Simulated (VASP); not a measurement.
Write the native input for VASP 6.6.1 that does the following.

| Property | Result |
| --- | --- |
| Task | electric field gradients |
| Functional | PBE |
| Potentials or basis | VASP PAW PBE potentials, release 64 (S) |
| Cutoff | 520 eV |
| k mesh | 12 × 12 × 12 |
| Occupations | fermi-dirac, width 0.05 eV |
| Spin | no spin polarisation |
| Dipole correction | no |
| Further INCAR settings | ALGO = Normal; EDIFF = 1e-08; NBANDS = 13 |

The structure of S lies in POSCAR:

```
S
1.0
    0.0000000000      2.8960981134      2.8960981134
    2.8960981134      0.0000000000      2.8960981134
    2.8960981134      2.8960981134      0.0000000000
S
2
Direct
    0.0000000000      0.0000000000      0.0000000000
    0.2500000000      0.2500000000      0.2500000000
```

This isn't the form of S at room conditions, which is orthorhombic, of S8 rings.

These files were run (other wordings do the same):

INCAR

```
PREC = Accurate ; ENCUT = 520
EDIFF = 1E-8 ; ISMEAR = -1
SIGMA = 0.05 ; LREAL = False
LASPH = True ; NELM = 60
ALGO = Normal ; ISIF = 2
LWAVE = False ; LCHARG = False
GGA = PE ; LEFG = True
NBANDS = 13
```

KPOINTS

```
Automatic mesh
0
Gamma
  12 12 12
```

Potentials or basis: VASP PAW PBE potentials, release 64 (S).

Run with:

```bash
$ cat potpaw_PBE.64/S/POTCAR > POTCAR
$ mpirun -np 1 vasp_std > vasp.out
```

Results of the run:

```
Pressure                                : -0.1 GPa
Band gap on the k mesh                  : zero (bands 6 and 7 overlap by 1.15 eV)
Largest electric field gradient by atom : zero within the noise of the run
```

Run time: 39 s on 1 thread of Intel Xeon 8259CL, on a shared host, peak memory 0.18 GiB.
